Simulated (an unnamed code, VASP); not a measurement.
## One calculation of CdTe, two programs

File INCAR:

```
  PREC = Accurate
  ENCUT = 520
  EDIFF = 1E-6
  ISMEAR = 0
  SIGMA = 0.05
  LREAL = F
  LASPH = T
  NELM = 150
  ALGO = Normal
  ISIF = 2
  LWAVE = F
  LCHARG = F
  MAGMOM = 0 0 0 0 0 0
  LORBIT = 11
  LSORBIT = T
  GGA_COMPAT = F
  LORBMOM = T
  GGA = PE
  NBANDS = 30
```

The input KPOINTS:

```
regular mesh
0
Gamma
  10 10 10
```

File POSCAR:

```
CdTe
1.0
    0.0000000000      3.3849605536      3.3849605536
    3.3849605536      0.0000000000      3.3849605536
    3.3849605536      3.3849605536      0.0000000000
Cd Te
1 1
Direct
    0.0000000000      0.0000000000      0.0000000000
    0.2500000000      0.2500000000      0.2500000000
```

Input for the unnamed code:

```yaml
crystal:
  lattice:
    - [0.0, 3.3849605536, 3.3849605536]
    - [3.3849605536, 0.0, 3.3849605536]
    - [3.3849605536, 3.3849605536, 0.0]
  atoms:
    - { symbol: Cd, position: [0.0, 0.0, 0.0] }
    - { symbol: Te, position: [0.25, 0.25, 0.25] }
basis:
  ecutwfc: 420
  ecutrho_ratio: 4
kpoints:
  mp_grid: { grid: [10, 10, 10] }
hamiltonian:
  xc: pbe
scf:
  occupations: { method: gaussian, width: 0.05 }
output:
  forces: true
  stress: true
  eigenvalues: true
  populations: true
magnetization:
  noncollinear: true
  spin_orbit: true
```

Alike in both runs: task single point; functional PBE; k mesh 10 × 10 × 10; occupations gaussian, width 0.05 eV; non-collinear spin, spin-orbit coupling.

|  | VASP | unnamed code |
| --- | --- | --- |
| version | VASP 6.6.1 | unnamed code |
| potentials or method | VASP PAW PBE potentials, release 64 (Cd, Te) | plane waves, PAW |
| plane-wave cutoff (eV) | 520 | 420 |
| valence electrons in the cell | 18 | 36 |

|  | VASP | unnamed code | unnamed code less VASP |
| --- | --- | --- | --- |
| pressure (GPa) | -1.9 | -2.0 | -0.10 |

VASP's potentials hold 18 valence electrons a cell and the unnamed code's 36, so a difference there can come from the potentials and not from the codes.

Time and hardware:

- unnamed code: 11 s of wall time on 4 threads of an Arm Neoverse V1, started by `dft run input.yaml --threads 4 --pin off --max-ram 7168MiB --backend cpu --events-out ev --progress --plain --runs-dir out`.

Each run was timed once on a shared host, so it is rough. A time includes anything else that the run computed. The unnamed code was a development build.
